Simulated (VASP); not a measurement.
Zr3W4Se:

```
Zr W Se
1.0
     3.22000    0.00000    0.00000
     0.00000    3.22000    0.00000
     0.00000    0.00000   13.65000
Zr W Se
3 4 1
Direct
  0.50000 0.50000 0.86500
  0.00000 0.00000 0.27500
  0.50000 0.50000 0.13500
  0.50000 0.50000 0.40500
  0.00000 0.00000 0.51500
  0.50000 0.50000 0.62500
  0.00000 0.00000 0.73500
  0.00000 0.00000 0.00000
```

```yaml
Program: VASP 6.6.1
Task: relaxation of cell and atoms
Functional: PBE
Potentials_or_basis: VASP PAW PBE potentials, release 64 (Zr_sv, W_sv, Se)
Cutoff: 600 eV
k_mesh: 5 × 5 × 2
Occupations: gaussian, width 0.2 eV
Spin: no spin polarisation
```

At the start: pressure 10.0 GPa; volume 17.69 Å³/atom.

Question: Where does the relaxation end?

Answer: Over 13 steps the energy falls by 67.7 meV/atom and the volume is 18.74 Å³/atom (+6.0 %); space group P4mm (No. 99, to 0.1 Å) before and after.

The path:
```
step  energy change (eV)  largest force (eV/Å)  pressure (GPa)  volume (Å³)
   1              0.0000                1.6317           10.01       141.53
   2              0.4812                1.2297          -15.79       165.37
   3             -0.3443                0.9324           -2.07       150.29
   4             -0.3448                0.9475           -1.70       149.96
   5             -0.4637                0.6106            0.23       148.68
   6             -0.4703                0.5344            0.87       148.31
   7             -0.5092                0.4046           -0.72       149.84
   8             -0.5134                0.3759           -1.33       150.50
   9             -0.5316                0.2023            1.10       148.88
  10             -0.5322                0.2263            0.72       149.13
  11             -0.5399                0.1580           -0.02       149.93
  12             -0.5400                0.1519           -0.06       150.01
  13             -0.5413                0.0776            0.04       149.95
```

Final structure:
```xyz
8
Lattice="3.2339 0.0000 0.0000 0.0000 3.2339 0.0000 0.0000 0.0000 14.3390" Properties=species:S:1:pos:R:3 pbc="T T T"
Zr    1.6169    1.6169   12.3413
Zr    0.0000    0.0000    4.0504
Zr    1.6169    1.6169    1.7529
W     1.6169    1.6169    5.8713
W     3.2339    0.0000    7.3594
W     1.6169    1.6169    9.0191
W     3.2339    3.2339   10.4965
Se    0.0000    0.0000    0.0843
```

Caveat: the k points lie up to 0.39 Å⁻¹ apart in the final cell; the relaxation stopped at a loose force limit of 0.08 eV/Å, so its end isn't a converged minimum.

Run time: the PBE cell relaxation behind this (8 atoms in its input) needed 14 min on one MPI rank of Intel Xeon 6975P-C (Granite Rapids). Command: `mpirun -np 1 vasp_std > vasp.out`. The host was shared with other jobs, which can slow a run.
